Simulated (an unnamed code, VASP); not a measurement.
**Mo6CO in VASP and in the unnamed code**

The input INCAR:

```
PREC     = Accurate       # precision mode
ENCUT    = 520            # plane-wave cutoff, eV
EDIFF    = 1E-6           # SCF threshold, eV
ISMEAR   = 0              # smearing method
SIGMA    = 0.1            # smearing width, eV
LREAL    = F              # projectors in reciprocal space
LASPH    = T              # aspherical terms in the spheres
NELM     = 80             # most SCF steps
ALGO     = Normal         # electronic algorithm
ISIF     = 2              # what is computed and relaxed
LWAVE    = F              # write WAVECAR
LCHARG   = F              # write CHGCAR
LDIPOL   = T            
IDIPOL   = 3            
DIPOL    = 0.5 0.5 0.331
GGA      = PE             # functional
NBANDS   = 57             # bands
```

The input KPOINTS:

```
Automatic mesh
0
Gamma
  6 6 1
```

The input POSCAR:

```
Mo6CO
1.0
    4.4695765303      0.0000000000      0.0000000000
   -2.2347882651      3.8707668194      0.0000000000
    0.0000000000      0.0000000000     22.2595667262
Mo C O
6 1 1
Direct
    0.6666666667      0.3333333333      0.1796980170
    0.3333333333      0.6666666667      0.2206848206
    0.0000000000      0.0000000000      0.2616716241
    0.6666666667      0.3333333333      0.2990464568
    0.3333333333      0.6666666667      0.3355219825
    0.0000000000      0.0000000000      0.3710569405
    0.1666666667      0.3333333333      0.4636014193
    0.2054483999      0.4108967998      0.5139381564
```

Input for the unnamed code:

```yaml
crystal:
  lattice:
    - [4.4695765303, 0.0, 0.0]
    - [-2.2347882651, 3.8707668194, 0.0]
    - [0.0, 0.0, 22.2595667262]
  atoms:
    - { symbol: Mo, position: [0.6666666667, 0.3333333333, 0.179698017] }
    - { symbol: Mo, position: [0.3333333333, 0.6666666667, 0.2206848206] }
    - { symbol: Mo, position: [0.0, 0.0, 0.2616716241] }
    - { symbol: Mo, position: [0.6666666667, 0.3333333333, 0.2990464568] }
    - { symbol: Mo, position: [0.3333333333, 0.6666666667, 0.3355219825] }
    - { symbol: Mo, position: [0.0, 0.0, 0.3710569405] }
    - { symbol: C, position: [0.1666666667, 0.3333333333, 0.4636014193] }
    - { symbol: O, position: [0.2054483999, 0.4108967998, 0.5139381564] }
basis:
  ecutwfc: 420
kpoints:
  mp_grid: { grid: [6, 6, 1] }
hamiltonian:
  xc: pbe
  pseudopotentials: { kind: paw, paw: { folder: soft_1 } }
scf:
  occupations: { method: gaussian, width: 0.1 }
output:
  forces: true
  eigenvalues: true
efield:
  axis: 3
  dipole_correction: true
  ramp_width: 0.04
```

Alike in both runs: task single point; functional PBE; k mesh 6 × 6 × 1; occupations gaussian, width 0.1 eV; no spin polarisation.

```csv
,VASP,unnamed code
version,VASP 6.6.1,unnamed code
potentials or method,"VASP PAW PBE potentials, release 64 (Mo_sv, C, O)","scalar-relativistic, plane waves, PAW"
plane-wave cutoff (eV),520,420
valence electrons in the cell,94,94
```

|  | VASP | unnamed code | unnamed code less VASP |
| --- | --- | --- | --- |
| gap on the k mesh at the Fermi level (eV) | none | none | - |
| rms of the force components (eV/Å) | 0.750 | 0.736 | -0.0140 |

Atom by atom the forces differ by 0.226 eV/Å (rms over components). A gap of «none» marks a metal or a gap that the smearing closes.

Noted on VASP's run: the standard files for N, O and F lose accuracy on very short bonds.

How long it took:

|  | VASP | unnamed code |
| --- | --- | --- |
| wall time | not given | 30 s |
| run on | 1 core | 2 threads |
| processor | virtual AMD Turin | Arm Neoverse N1 |
| launch command | `mpirun -np 1 vasp_std > vasp.out` | `dft run input.yaml --threads 2 --pin off --max-ram 6144MiB --backend cpu --events-out ev --progress --plain --runs-dir out` |

Each run was timed once on a host shared with other jobs, which can slow it. A time includes anything else that the run computed. The unnamed code was a development build. These times show the scale of the cost.
